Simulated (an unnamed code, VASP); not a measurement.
One calculation of Na, two programs

The input INCAR:

```
ALGO = Normal
EDIFF = 1E-6
ENCUT = 520
GGA = PS
ISIF = 2
ISMEAR = 0
LASPH = True
LCHARG = True
LELF = True
LREAL = False
LVHAR = True
LWAVE = False
NBANDS = 10
NELM = 60
PREC = Accurate
SIGMA = 0.15
```

File KPOINTS:

```
k-points
0
Gamma
  18 18 18
```

Contents of POSCAR:

```
Na
1.0
   -1.1204405758      2.2408811517      2.2408811517
    2.2408811517     -1.1204405758      2.2408811517
    2.2408811517      2.2408811517     -1.1204405758
Na
1
Direct
    0.0000000000      0.0000000000      0.0000000000
```

Input for the unnamed code:

```yaml
crystal:
  lattice:
    - [-1.1204405758, 2.2408811517, 2.2408811517]
    - [2.2408811517, -1.1204405758, 2.2408811517]
    - [2.2408811517, 2.2408811517, -1.1204405758]
  atoms:
    - { symbol: Na, position: [0.0, 0.0, 0.0] }
basis:
  ecutwfc: 420
kpoints:
  mp_grid: { grid: [18, 18, 18] }
hamiltonian:
  xc: pbesol
scf:
  occupations: { method: gaussian, width: 0.15 }
output:
  forces: true
  stress: true
  eigenvalues: true
```

Alike in both runs: task single point; functional PBEsol; k mesh 18 × 18 × 18; occupations gaussian, width 0.15 eV; no spin polarisation.

|  | VASP | unnamed code |
| --- | --- | --- |
| version | VASP 6.6.1 | unnamed code |
| potentials or method | VASP PAW PBE potentials, release 64 (Na_pv) | scalar-relativistic, plane waves, PAW |
| plane-wave cutoff (eV) | 520 | 420 |
| valence electrons in the cell | 7 | 9 |

VASP gave:

- gap on the k mesh at the Fermi level (eV): none
- pressure (GPa): 0.1

Problem. Which values does the unnamed code return?

Solution. gap on the k mesh at the Fermi level (eV): none; pressure (GPa): 0.2.

VASP's potentials were made for PBE, not for PBEsol. A gap of «none» marks a metal or a gap that the smearing closes. The functional is the same, so the differences come from potentials, cutoffs and numerics. VASP's potentials hold 7 valence electrons a cell and the unnamed code's 9, so a difference there can come from the potentials and not from the codes.

Cost of the runs:

- unnamed code: 2.5 s of wall time on 1 thread of an Arm Neoverse V2, started by `dft run input.yaml --threads 1 --pin off --max-ram 2560MiB --backend cpu --events-out ev --progress --plain --runs-dir out`.

Each time is that of a single run on a host shared with other jobs, which can slow it. A run may also have computed things that aren't shown. The unnamed code was a development build.
